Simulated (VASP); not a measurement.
# MgS (F-43m) in VASP: single point with r2SCAN

Aim: the single point of MgS with r2SCAN.

All numbers are computed with VASP 6.6.1; they aren't measurements. Logs are shortened: lines on timing, memory, paths and dates and some standing lists are left out, and cuts for length are marked.

### 1 The cell of the first run

It takes space group F-43m (No. 216, cubic). Conventional cell: a = 5.652 Å, b = 5.652 Å, c = 5.652 Å, α = 90.00°, β = 90.00°, γ = 90.00°. Within 3.2 Å of Mg (site symmetry -43m) lie 4 S at 2.45 Å. Within 3.2 Å of S (site symmetry -43m) lie 4 Mg at 2.45 Å.

### 2 Single point, r2SCAN

POSCAR reads:

```
MgS
1.0
    0.0000000000      2.8257660000      2.8257660000
    2.8257660000      0.0000000000      2.8257660000
    2.8257660000      2.8257660000      0.0000000000
Mg S
1 1
Direct
    0.0000000000      0.0000000000      0.0000000000
    0.2500000000      0.2500000000      0.2500000000
```

INCAR.step1 reads:

```
SYSTEM = MgS
ALGO = Normal
EDIFF = 1E-5
ENCUT = 660
GGA = PE
GGA_COMPAT = .False.
ISMEAR = -1
LASPH = .True.
LCHARG = .False.
LREAL = .False.
LWAVE = .True.
NBANDS = 11
NELM = 120
PREC = Accurate
SIGMA = 0.05
```

INCAR.step2 reads:

```
SYSTEM = MgS
ALGO = Normal
EDIFF = 1E-6
ENCUT = 660
GGA_COMPAT = .False.
ISIF = 2
ISMEAR = -1
ISTART = 1
LASPH = .True.
LCHARG = .True.
LELF = .True.
LMIXTAU = .True.
LREAL = .False.
LVHAR = .True.
LWAVE = .False.
METAGGA = R2SCAN
NBANDS = 11
NELM = 120
PREC = Accurate
SIGMA = 0.05
```

KPOINTS reads:

```
k-points
0
Gamma
  7 7 7
  0 0 0
```

Potentials or basis: VASP PAW PBE potentials, release 64 (Mg, S).

On the command line:

```console
> cat potpaw_PBE.64/Mg/POTCAR potpaw_PBE.64/S/POTCAR > POTCAR
> cp INCAR.step1 INCAR
> mpirun -np 1 vasp_std > vasp.out
> cp INCAR.step2 INCAR
> mpirun -np 1 vasp_std > vasp.out
```

OUTCAR:

```text
SYSTEM = MgS
   EDIFF = 1E-6
   ENCUT = 660
   ISIF = 2
   ISMEAR = -1
   ISTART = 1
   LASPH = .True.
   LREAL = .False.
   METAGGA = R2SCAN
   NELM = 120
   PREC = Accurate

 ion  position               nearest neighbor table
   1  0.000  0.000  0.000-   2 2.45   2 2.45   2 2.45   2 2.45
   2  0.250  0.250  0.250-   1 2.45   1 2.45   1 2.45   1 2.45

  LATTYP: Found a face centered cubic cell.
 ALAT       =     5.6515320000

  Lattice vectors:

 A1 = (   0.0000000000,   2.8257660000,   2.8257660000)
 A2 = (   2.8257660000,   0.0000000000,   2.8257660000)
 A3 = (   2.8257660000,   2.8257660000,   0.0000000000)

Analysis of symmetry for initial positions (statically):
=====================================================================
 Subroutine PRICEL returns:
 Original cell was already a primitive cell.

 Routine SETGRP: Setting up the symmetry group for a
 face centered cubic supercell.

 Subroutine GETGRP returns: Found 24 space group operations
 (whereof 24 operations were pure point group operations)
 out of a pool of 48 trial point group operations.

The static configuration has the point symmetry T_d .

Analysis of symmetry for dynamics (positions and initial velocities):
=====================================================================
 Subroutine PRICEL returns:
 Original cell was already a primitive cell.

 Routine SETGRP: Setting up the symmetry group for a
 face centered cubic supercell.

 Subroutine GETGRP returns: Found 24 space group operations
 (whereof 24 operations were pure point group operations)
 out of a pool of 48 trial point group operations.

The dynamic configuration has the point symmetry T_d .

 Subroutine INISYM returns: Found 24 space group operations
 (whereof 24 operations are pure point group operations),
 and found     1 'primitive' translations

----------------------------------------------------------------------------------------

                                     Primitive cell

  volume of cell :      45.1272

  direct lattice vectors                    reciprocal lattice vectors
     0.000000000  2.825766000  2.825766000    -0.176943172  0.176943172  0.176943172
     2.825766000  0.000000000  2.825766000     0.176943172 -0.176943172  0.176943172
     2.825766000  2.825766000  0.000000000     0.176943172  0.176943172 -0.176943172

  length of vectors
     3.996236601  3.996236601  3.996236601     0.306474564  0.306474564  0.306474564

  position of ions in fractional coordinates (direct lattice)
     0.000000000  0.000000000  0.000000000
     0.250000000  0.250000000  0.250000000

  ion indices of the primitive-cell ions
   primitive index   ion index
                 1           1
                 2           2

----------------------------------------------------------------------------------------

 KPOINTS: k-points

Automatic generation of k-mesh.
 Grid dimensions read from file:
 generate k-points for:    7    7    7

 Generating k-lattice:

  Cartesian coordinates                     Fractional coordinates (reciprocal lattice)
    -0.025277596  0.025277596  0.025277596     0.142857143  0.000000000  0.000000000
     0.025277596 -0.025277596  0.025277596     0.000000000  0.142857143  0.000000000
     0.025277596  0.025277596 -0.025277596     0.000000000  0.000000000  0.142857143

  Length of vectors
     0.043782081  0.043782081  0.043782081

  Shift w.r.t. Gamma in fractional coordinates (k-lattice)
     0.000000000  0.000000000  0.000000000

 Subroutine IBZKPT returns following result:
 ===========================================

 Found     20 irreducible k-points:

 Following reciprocal coordinates:
            Coordinates               Weight
  0.000000  0.000000  0.000000      1.000000
  0.142857  0.000000  0.000000      8.000000
  0.285714  0.000000  0.000000      8.000000
  0.428571  0.000000  0.000000      8.000000
  0.142857  0.142857  0.000000      6.000000
  0.285714  0.142857  0.000000     24.000000
[... 12 lines left out ...]
 -0.428571  0.428571  0.142857     24.000000
 -0.285714  0.428571  0.142857     24.000000
   k-points           NKPTS =     20   k-points in BZ     NKDIM =     20   number of bands    NBANDS=     11
   number of dos      NEDOS =    301   number of ions     NIONS =      2
   total plane-waves  NPLWV =  46656
   dimension x,y,z NGX =    36 NGY =   36 NGZ =   36
   dimension x,y,z NGXF=    72 NGYF=   72 NGZF=   72
   ions per type =               1   1
   NGX,Y,Z   is equivalent  to a cutoff of  14.98, 14.98, 14.98 a.u.
   NGXF,Y,Z  is equivalent  to a cutoff of  29.95, 29.95, 29.95 a.u.
 SYSTEM =  MgS
   PREC   = accura    normal or accurate (medium, high low for compatibility)
   ISTART =      1    job   : 0-new  1-cont  2-samecut
   ICHARG =      0    charge: 1-file 2-atom 10-const
   ISPIN  =      1    spin polarized calculation?
   LNONCOLLINEAR =      F non collinear calculations
   LSORBIT =      F    spin-orbit coupling
   LASPH  =      T    aspherical Exc in radial PAW
   ENCUT  =  660.0 eV  48.51 Ry    6.96 a.u.   8.37  8.37  8.37*2*pi/ulx,y,z
   NELM   =    120;   NELMIN=  2; NELMDL=  0     # of ELM steps
   EDIFF  = 0.1E-05   stopping-criterion for ELM
   LREAL  =      F    real-space projection
[... 7 lines left out ...]
   TEBEG  =    0.0;   TEEND  =   0.0 temperature during run
   PSTRESS=    0.0 pullay stress
   NELECT =       8.0000    total number of electrons
   NUPDOWN=      -1.0000    fix difference up-down
   EMIN   =  10.00;   EMAX   =-10.00  energy-range for DOS
   EFERMI =   0.00;   METHOD = LEGACY
   ISMEAR =    -1;   SIGMA  =   0.05  broadening in eV -4-tet -1-fermi 0-gaus
   EFERMI_NEDOS =   21; number of points for ismear=-14 and -15
   IALGO  =     38    algorithm
   IMIX   =      4    mixing-type and parameters
     AMIX     =   0.40;   BMIX     =  1.00
     AMIX_MAG =   1.60;   BMIX_MAG =  1.00
  volume/ion in A,a.u.               =      22.56       152.27
  Fermi-wavevector in a.u.,A,eV,Ry     =   0.919656  1.737897 11.507355  0.845767
  Thomas-Fermi vector in A             =   2.044874
   LORBIT       =      0    0 simple, 1 ext, 2 COOP (PROOUT), +10 PAW based schemes
   METAGGA = R2SCAN    functional components
   LHFCALC =     F    Hartree Fock is set to
   AEXX    =    0.0000 exact exchange contribution
   IVDW    =     0    specifies the selected vdW correction
   LEPSILON=     F    determine dielectric tensor
   LRPA    =     F    only Hartree local field effects (RPA)
 non-spin polarized calculation
  energy-cutoff  :      660.00
  volume of cell :       45.13
 maximum number of plane-waves:      1807
 NGX is ok and might be reduce to    36

 number of electron       8.0000000 magnetization

 Free energy of the ion-electron system (eV)
  ---------------------------------------------------
  ext. energy  EPLUGINS =         0.00000000
  ---------------------------------------------------
  free energy    TOTEN  =       -15.45146494 eV

  energy without entropy =      -15.45146494  energy(sigma->0) =      -15.45146494

 E-fermi :   1.9144     XC(G=0):  -8.7977

 val. band max:        0.8023079363   @ k =   0.0000   0.0000   0.0000
 cond. band min:       4.9608593854   @ k =   0.0000   0.0000   0.0000
 fundamental gap:      4.1585514491
 Fermi energy:         1.9143820287

 k-point     1 :       0.0000    0.0000    0.0000
  band No.  band energies     occupation
      1     -10.9550      2.00000
      2       0.8023      2.00000
      3       0.8023      2.00000
      4       0.8023      2.00000
      5       4.9609      0.00000
      6       9.4105      0.00000
      7       9.4105      0.00000
      8       9.4105      0.00000
      9      12.2693      0.00000
     10      12.2693      0.00000
     11      15.5525      0.00000

 k-point     2 :       0.1429    0.0000    0.0000
  band No.  band energies     occupation
      1     -10.8380      2.00000
      2      -0.0206      2.00000
      3       0.7334      2.00000
      4       0.7334      2.00000
      5       5.7523      0.00000
      6       9.2039      0.00000
      7       9.6322      0.00000
      8       9.6323      0.00000
      9      11.7369      0.00000
     10      11.7369      0.00000
     11      14.5983      0.00000

 k-point     3 :       0.2857    0.0000    0.0000
  band No.  band energies     occupation
      1     -10.5513      2.00000
      2      -1.3615      2.00000
      3       0.5899      2.00000
      4       0.5899      2.00000
      5       6.5799      0.00000
      6       9.4405      0.00000
      7       9.4961      0.00000
      8       9.4961      0.00000
      9      12.1938      0.00000
     10      12.1938      0.00000
     11      13.7575      0.00000

 k-point     4 :       0.4286    0.0000    0.0000
  band No.  band energies     occupation
      1     -10.2914      2.00000
      2      -2.2430      2.00000
      3       0.4844      2.00000
      4       0.4844      2.00000
      5       6.6283      0.00000
      6       9.0841      0.00000
      7       9.0841      0.00000
      8      10.0269      0.00000
      9      14.0277      0.00000
     10      14.0277      0.00000
     11      14.3070      0.00000
[... 183 lines left out ...]
 k-point    18 :      -0.4286    0.2857    0.1429
  band No.  band energies     occupation
      1     -10.1399      2.00000
      2      -1.8404      2.00000
      3      -0.6344      2.00000
      4       0.0836      2.00000
      5       7.2294      0.00000
      6       8.2838      0.00000
      7       9.7179      0.00000
      8      10.7642      0.00000
      9      12.8567      0.00000
     10      14.5718      0.00000
     11      16.0746      0.00000

 k-point    19 :      -0.4286    0.4286    0.1429
  band No.  band energies     occupation
      1     -10.0594      2.00000
      2      -1.7712      2.00000
      3      -0.6193      2.00000
      4      -0.3206      2.00000
      5       6.1376      0.00000
      6       8.0699      0.00000
      7      10.4651      0.00000
      8      12.0719      0.00000
      9      13.5815      0.00000
     10      15.1693      0.00000
     11      16.3553      0.00000

 k-point    20 :      -0.2857    0.4286    0.1429
  band No.  band energies     occupation
      1     -10.0327      2.00000
      2      -1.5395      2.00000
      3      -1.1538      2.00000
      4      -0.2702      2.00000
      5       6.7084      0.00000
      6       8.9073      0.00000
      7      10.1749      0.00000
      8      10.5582      0.00000
      9      13.6603      0.00000
     10      14.2824      0.00000
     11      16.7108      0.00000

------------------------ aborting loop because EDIFF is reached ----------------------------------------

  FORCE on cell =-STRESS in cart. coord.  units (eV):
  Direction    XX          YY          ZZ          XY          YZ          ZX
  --------------------------------------------------------------------------------------
  -------------------------------------------------------------------------------------
  Total        0.0221218      0.0221218      0.0221218      0.0000000     -0.0000000     -0.0000000
  in kB        0.7854038      0.7854038      0.7854038      0.0000000     -0.0000000     -0.0000000
  external PRESSURE =       0.7854038 kB  Pullay stress =       0.0000000 kB

 VOLUME and BASIS-vectors are now :
 -----------------------------------------------------------------------------
  energy-cutoff  :      660.00
  volume of cell :       45.13
      direct lattice vectors                 reciprocal lattice vectors
     0.000000000  2.825766000  2.825766000    -0.176943172  0.176943172  0.176943172
     2.825766000  0.000000000  2.825766000     0.176943172 -0.176943172  0.176943172
     2.825766000  2.825766000  0.000000000     0.176943172  0.176943172 -0.176943172

 POSITION                                       TOTAL-FORCE (eV/Angst)
 -----------------------------------------------------------------------------------
      0.00000      0.00000      0.00000        -0.000000     -0.000000     -0.000000
      1.41288      1.41288      1.41288         0.000000      0.000000      0.000000
 -----------------------------------------------------------------------------------
    total drift:                               -0.000000     -0.000000      0.000000

  FREE ENERGIE OF THE ION-ELECTRON SYSTEM (eV)
  ---------------------------------------------------
  free  energy   TOTEN  =       -15.4514649389 eV

  energy  without entropy=      -15.4514649389  energy(sigma->0) =      -15.45146494
```

It took 85 s on 1 thread of Intel Xeon 8481C, shared host; peak memory 0.21 GiB.

What came out:

```yaml
Free_energy: -15.4515 eV
Pressure: 0.1 GPa
Band_gap_on_the_k_mesh: 4.16 eV
```

Caveat: the PAW data sets were made with another functional, which shifts forces and pressure a little; an odd mesh through Γ misses points on the zone boundary, where band edges can lie.
